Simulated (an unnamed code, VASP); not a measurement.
**AlAs in VASP and in the unnamed code**

Contents of INCAR:

```
PREC = Accurate ; ENCUT = 450
EDIFF = 1E-7 ; ISMEAR = 0
SIGMA = 0.02 ; LREAL = False
LASPH = True ; NELM = 120
ALGO = Normal ; ISIF = 2
LWAVE = False ; LCHARG = False
GGA = PE ; IBRION = 2
NSW = 60 ; EDIFFG = -0.002
GGA_COMPAT = False ; NELMIN = 4
```

File KPOINTS:

```
regular mesh
0
Gamma
  9 9 9
```

File POSCAR:

```
AlAs
1.0
   -0.0238684012      2.8475002678      2.8475002678
    2.8475002678     -0.0238684012      2.8475002678
    2.8475002678      2.8475002678     -0.0238684012
Al As
1 1
Direct
    0.0000000000      0.0000000000      0.0000000000
    0.2500000000      0.2500000000      0.2500000000
```

Input for the unnamed code:

```yaml
crystal:
  lattice:
    - [-0.0238684012, 2.8475002679, 2.8475002679]
    - [2.8475002679, -0.0238684012, 2.8475002679]
    - [2.8475002679, 2.8475002679, -0.0238684012]
  atoms:
    - { symbol: Al, position: [0.0, 0.0, 0.0] }
    - { symbol: As, position: [0.25, 0.25, 0.25] }
basis:
  ecutwfc: 420
kpoints:
  mp_grid: { grid: [9, 9, 9] }
hamiltonian:
  xc: pbe
  pseudopotentials: { kind: paw }
scf:
  occupations: { method: gaussian, width: 0.02 }
output:
  forces: true
  stress: true
  eigenvalues: true
relax:
  adjacent_minimum: "off"
  f_tol: 0.002
  max_steps: 40
```

Change from the starting cell: strained cell.

Alike in both runs: task relaxation of the atoms; functional PBE; k mesh 9 × 9 × 9; occupations gaussian, width 0.02 eV; no spin polarisation.

|  | VASP | unnamed code |
| --- | --- | --- |
| version | VASP 6.6.1 | unnamed code |
| potentials or method | VASP PAW PBE potentials, release 64 (Al, As), cutoff 450 eV | scalar-relativistic, plane waves, PAW |
| valence electrons in the cell | 8 | 18 |

```csv
,VASP,unnamed code,unnamed code less VASP
"gap on the k mesh at the Fermi level, each at its own relaxed structure (eV)",1.48,1.49,+0.010
```

VASP's potentials hold 8 valence electrons a cell and the unnamed code's 18, so a difference there can come from the potentials and not from the codes. The unnamed code's warnings: stress scf threshold loose.

Run times:

- unnamed code: 3.6 s of wall time on 4 threads of an Intel Xeon Platinum 8259CL (Skylake/Cascade Lake), started by `dft run input.yaml --threads 4 --pin off --max-ram 8192MiB --backend cpu --events-out ev --progress --plain --runs-dir out`.

Each time is that of a single run on a shared host, so it is rough. The unnamed code's time covers its whole relaxation, of 3 steps. The unnamed code was a development build. These times show the scale of the cost.
